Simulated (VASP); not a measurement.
# YGeAu in VASP: single point with PBE

Aim: the single point of YGeAu with PBE.

All numbers are computed with VASP 6.6.1; they aren't measurements. Logs are shortened: lines on timing, memory, paths and dates and some standing lists are left out, and cuts for length are marked.

## 1. The cell of the first run

The cell holds a slab with vacuum, 6 atoms: a = 4.495 Å, b = 7.432 Å, c = 13.443 Å, α = 90.00°, β = 90.00°, γ = 89.64°.

## 2. Single point, PBE

File INCAR:

```
  PREC = Accurate
  ENCUT = 410
  EDIFF = 1E-6
  ISMEAR = -1
  SIGMA = 0.1
  LREAL = F
  LASPH = T
  NELM = 120
  ALGO = Normal
  ISIF = 2
  LWAVE = F
  LCHARG = F
  GGA = PE
  NBANDS = 45
  GGA_COMPAT = F
  NELMDL = -8
```

File KPOINTS:

```
regular mesh
0
Gamma
  3 2 1
```

File POSCAR:

```
YGeAu
1.0
    4.4948620000      0.0000000000      0.0000000000
    0.0470690000      7.4313600000      0.0000000000
    0.0000000000      0.0000000000     13.4431540000
Ge Au Y
2 2 2
Direct
    0.9499871688      0.8649169196      0.2500795572
    0.4253899766      0.3381367610      0.1469148535
    0.9845523986      0.2344183299      0.2491195890
    0.4218203574      0.7763220999      0.1766328795
    0.9029959978      0.9314963883      0.0450046916
    0.9204203233      0.5229272973      0.0612123464
```

Potentials or basis: VASP PAW PBE potentials, release 64 (Ge_d, Au, Y_sv).

Run with:

```sh
> cat potpaw_PBE.64/Ge_d/POTCAR potpaw_PBE.64/Au/POTCAR potpaw_PBE.64/Y_sv/POTCAR > POTCAR
> mpirun -np 1 vasp_std > vasp.out
```

OUTCAR:

```text
PREC = Accurate
   ENCUT = 410
   EDIFF = 1E-6
   ISMEAR = -1
   LREAL = F
   LASPH = T
   NELM = 120
   ISIF = 2
   GGA = PE
   NELMDL = -8

 ion  position               nearest neighbor table
   1  0.950  0.865  0.250-   4 2.43   4 2.66   3 2.75   5 2.81   6 3.60
   2  0.425  0.338  0.147-   3 2.54   6 2.86   6 2.89   3 2.96
   3  0.985  0.234  0.249-   2 2.54   1 2.75   2 2.96   6 3.32   5 3.57
   4  0.422  0.776  0.177-   1 2.43   1 2.66   5 3.03   5 3.14   6 3.30   6 3.33
   5  0.903  0.931  0.045-   1 2.81   4 3.03   6 3.04   4 3.14   3 3.57
   6  0.920  0.523  0.061-   2 2.86   2 2.89   5 3.04   4 3.30   3 3.32   4 3.33   1 3.60

  LATTYP: Found a simple monoclinic cell.
 ALAT       =     4.4948620000
 B/A-ratio  =     2.9907823644
 C/A-ratio  =     1.6533341985
 COS(beta)  =    -0.0063337069

  Lattice vectors:

 A1 = (   4.4948620000,   0.0000000000,   0.0000000000)
 A2 = (   0.0000000000,   0.0000000000,  13.4431540000)
 A3 = (  -0.0470690000,  -7.4313600000,   0.0000000000)

Analysis of symmetry for initial positions (statically):
=====================================================================
 Subroutine PRICEL returns:
 Original cell was already a primitive cell.

 Routine SETGRP: Setting up the symmetry group for a
 simple monoclinic supercell.

 Subroutine GETGRP returns: Found  1 space group operations
 (whereof  1 operations were pure point group operations)
 out of a pool of  4 trial point group operations.

The static configuration has the point symmetry C_1 .

Analysis of symmetry for dynamics (positions and initial velocities):
=====================================================================
 Subroutine PRICEL returns:
 Original cell was already a primitive cell.

 Routine SETGRP: Setting up the symmetry group for a
 simple monoclinic supercell.

 Subroutine GETGRP returns: Found  1 space group operations
 (whereof  1 operations were pure point group operations)
 out of a pool of  4 trial point group operations.

The dynamic configuration has the point symmetry C_1 .

 Subroutine INISYM returns: Found  1 space group operations
 (whereof  1 operations are pure point group operations),
 and found     1 'primitive' translations

----------------------------------------------------------------------------------------

                                     Primitive cell

  volume of cell :     449.0408

  direct lattice vectors                    reciprocal lattice vectors
     4.494862000  0.000000000  0.000000000     0.222476241 -0.001409128  0.000000000
     0.047069000  7.431360000  0.000000000     0.000000000  0.134564871  0.000000000
     0.000000000  0.000000000 13.443154000     0.000000000  0.000000000  0.074387305

  length of vectors
     4.494862000  7.431509062 13.443154000     0.222480703  0.134564871  0.074387305

  position of ions in fractional coordinates (direct lattice)
     0.949987169  0.864916920  0.250079557
     0.425389977  0.338136761  0.146914854
     0.984552399  0.234418330  0.249119589
     0.421820357  0.776322100  0.176632879
     0.902995998  0.931496388  0.045004692
     0.920420323  0.522927297  0.061212346

  ion indices of the primitive-cell ions
   primitive index   ion index
                 1           1
                 2           2
                 3           3
                 4           4
                 5           5
                 6           6

----------------------------------------------------------------------------------------

 KPOINTS: regular mesh

Automatic generation of k-mesh.
 Grid dimensions read from file:
 generate k-points for:    3    2    1

 Generating k-lattice:

  Cartesian coordinates                     Fractional coordinates (reciprocal lattice)
     0.074158747 -0.000469709  0.000000000     0.333333333 -0.000000000  0.000000000
     0.000000000  0.067282436  0.000000000     0.000000000  0.500000000  0.000000000
     0.000000000  0.000000000  0.074387305     0.000000000  0.000000000  1.000000000

  Length of vectors
     0.074160234  0.067282436  0.074387305

  Shift w.r.t. Gamma in fractional coordinates (k-lattice)
     0.000000000  0.000000000  0.000000000

 Subroutine IBZKPT returns following result:
 ===========================================

 Found      4 irreducible k-points:

 Following reciprocal coordinates:
            Coordinates               Weight
  0.000000  0.000000  0.000000      1.000000
  0.333333 -0.000000  0.000000      2.000000
  0.000000  0.500000  0.000000      1.000000
  0.333333  0.500000  0.000000      2.000000
   k-points           NKPTS =      4   k-points in BZ     NKDIM =      4   number of bands    NBANDS=     45
   number of dos      NEDOS =    301   number of ions     NIONS =      6
   total plane-waves  NPLWV = 135000
   dimension x,y,z NGX =    30 NGY =   50 NGZ =   90
   dimension x,y,z NGXF=    60 NGYF=  100 NGZF=  180
   ions per type =               2   2   2
   NGX,Y,Z   is equivalent  to a cutoff of  11.10, 11.19, 11.13 a.u.
   NGXF,Y,Z  is equivalent  to a cutoff of  22.19, 22.37, 22.26 a.u.
 SYSTEM =  unknown system
   PREC   = accura    normal or accurate (medium, high low for compatibility)
   ISTART =      0    job   : 0-new  1-cont  2-samecut
   ICHARG =      2    charge: 1-file 2-atom 10-const
   ISPIN  =      1    spin polarized calculation?
   LNONCOLLINEAR =      F non collinear calculations
   LSORBIT =      F    spin-orbit coupling
   LASPH  =      T    aspherical Exc in radial PAW
   ENCUT  =  410.0 eV  30.13 Ry    5.49 a.u.   7.42 12.27 22.19*2*pi/ulx,y,z
   NELM   =    120;   NELMIN=  2; NELMDL= -8     # of ELM steps
   EDIFF  = 0.1E-05   stopping-criterion for ELM
   LREAL  =      F    real-space projection
[... 7 lines left out ...]
   TEBEG  =    0.0;   TEEND  =   0.0 temperature during run
   PSTRESS=    0.0 pullay stress
   NELECT =      72.0000    total number of electrons
   NUPDOWN=      -1.0000    fix difference up-down
   EMIN   =  10.00;   EMAX   =-10.00  energy-range for DOS
   EFERMI =   0.00;   METHOD = LEGACY
   ISMEAR =    -1;   SIGMA  =   0.10  broadening in eV -4-tet -1-fermi 0-gaus
   EFERMI_NEDOS =   21; number of points for ismear=-14 and -15
   IALGO  =     38    algorithm
   IMIX   =      4    mixing-type and parameters
     AMIX     =   0.40;   BMIX     =  1.00
     AMIX_MAG =   1.60;   BMIX_MAG =  1.00
  volume/ion in A,a.u.               =      74.84       505.05
  Fermi-wavevector in a.u.,A,eV,Ry     =   0.889386  1.680696 10.762315  0.791008
  Thomas-Fermi vector in A             =   2.010940
   LORBIT       =      0    0 simple, 1 ext, 2 COOP (PROOUT), +10 PAW based schemes
   GGA     = PE    functional components
   LHFCALC =     F    Hartree Fock is set to
   AEXX    =    0.0000 exact exchange contribution
   IVDW    =     0    specifies the selected vdW correction
   LEPSILON=     F    determine dielectric tensor
   LRPA    =     F    only Hartree local field effects (RPA)
 non-spin polarized calculation
  energy-cutoff  :      410.00
  volume of cell :      449.04
 maximum number of plane-waves:      8491
 NGX is ok and might be reduce to    30
   NGX = 15   NGY = 25   NGZ = 45

 number of electron      71.9999996 magnetization

 Free energy of the ion-electron system (eV)
  ---------------------------------------------------
  ext. energy  EPLUGINS =         0.00000000
  ---------------------------------------------------
  free energy    TOTEN  =       -25.49819411 eV

  energy without entropy =      -25.25895184  energy(sigma->0) =      -25.37857297

 E-fermi :  -0.8497     XC(G=0):  -4.6984

 val. band max:       -0.9688300919   @ k =   0.3333  -0.0000   0.0000
 cond. band min:      -0.8493595718   @ k =   0.0000   0.5000   0.0000
 fundamental gap:      0.1194705202
 Fermi energy:        -0.8496502994

 k-point     1 :       0.0000    0.0000    0.0000
  band No.  band energies     occupation
      1     -44.5800      2.00000
      2     -44.1591      2.00000
      3     -25.1376      2.00000
      4     -25.1156      2.00000
      5     -25.1048      2.00000
      6     -25.1002      2.00000
[... 37 lines left out ...]
     44       1.9073      0.00000
     45       2.0466      0.00000

 k-point     2 :       0.3333   -0.0000    0.0000
  band No.  band energies     occupation
      1     -44.5794      2.00000
      2     -44.1584      2.00000
      3     -25.1381      2.00000
      4     -25.1143      2.00000
      5     -25.1035      2.00000
      6     -25.0960      2.00000
[... 37 lines left out ...]
     44       1.4916      0.00000
     45       1.6673      0.00000

 k-point     3 :       0.0000    0.5000    0.0000
  band No.  band energies     occupation
      1     -44.5799      2.00000
      2     -44.1592      2.00000
      3     -25.1375      2.00000
      4     -25.1156      2.00000
      5     -25.1052      2.00000
      6     -25.1003      2.00000
[... 37 lines left out ...]
     44       1.5993      0.00000
     45       1.7744      0.00000

 k-point     4 :       0.3333    0.5000    0.0000
  band No.  band energies     occupation
      1     -44.5793      2.00000
      2     -44.1585      2.00000
      3     -25.1381      2.00000
      4     -25.1143      2.00000
      5     -25.1037      2.00000
      6     -25.0965      2.00000
[... 37 lines left out ...]
     44       1.2557      0.00000
     45       1.4810      0.00000

------------------------ aborting loop because EDIFF is reached ----------------------------------------

  FORCE on cell =-STRESS in cart. coord.  units (eV):
  Direction    XX          YY          ZZ          XY          YZ          ZX
  --------------------------------------------------------------------------------------
  -------------------------------------------------------------------------------------
  Total       -4.0315053     -3.2339363     -3.3176795     -0.9587870     -2.0849235     -1.1664337
  in kB      -14.3844078    -11.5386820    -11.8374776     -3.4209513     -7.4390053     -4.1618346
  external PRESSURE =     -12.5868558 kB  Pullay stress =       0.0000000 kB

 VOLUME and BASIS-vectors are now :
 -----------------------------------------------------------------------------
  energy-cutoff  :      410.00
  volume of cell :      449.04
      direct lattice vectors                 reciprocal lattice vectors
     4.494862000  0.000000000  0.000000000     0.222476241 -0.001409128  0.000000000
     0.047069000  7.431360000  0.000000000     0.000000000  0.134564871  0.000000000
     0.000000000  0.000000000 13.443154000     0.000000000  0.000000000  0.074387305

 POSITION                                       TOTAL-FORCE (eV/Angst)
 -----------------------------------------------------------------------------------
      4.31077      6.42751      3.36186        -0.852089      0.070682      0.571794
      1.92799      2.51282      1.97500         0.319462     -0.329141      0.083842
      4.43646      1.74205      3.34895        -0.308982     -0.419449     -1.141187
      1.93257      5.76913      2.37450         0.888273     -0.283243     -1.089303
      4.10269      6.92229      0.60500        -0.144753      1.780044      0.449302
      4.16178      3.88606      0.82289         0.098089     -0.818892      1.125551
 -----------------------------------------------------------------------------------
    total drift:                                0.000045      0.003268     -0.000708

  FREE ENERGIE OF THE ION-ELECTRON SYSTEM (eV)
  ---------------------------------------------------
  free  energy   TOTEN  =       -25.4981941064 eV

  energy  without entropy=      -25.2589518410  energy(sigma->0) =      -25.37857297
```

Run time: 2.9 min. Hardware: 1 thread of Intel Xeon 8481C, shared host; peak memory 0.37 GiB.

Results:

| Item | Value |
| --- | --- |
| Free energy | -25.4982 eV |
| Largest force | 1.842 eV/Å |
| Band gap on the k mesh | zero (bands 36 and 37 overlap by 0.21 eV) |

Forces in eV/Å, atoms in the order of the input:
```
Ge  -0.852  0.071  0.572
Ge   0.319 -0.329  0.084
Au  -0.309 -0.419 -1.141
Au   0.888 -0.283 -1.089
Y   -0.145  1.780  0.449
Y    0.098 -0.819  1.126
```

Caveat: the k points lie up to 0.47 Å⁻¹ apart; there is no dipole correction, which matters where the two faces differ; spin-orbit coupling is left out, which moves the levels of the heavy elements.

The gap in the log of VASP goes by the Fermi energy; the results here count the filled bands.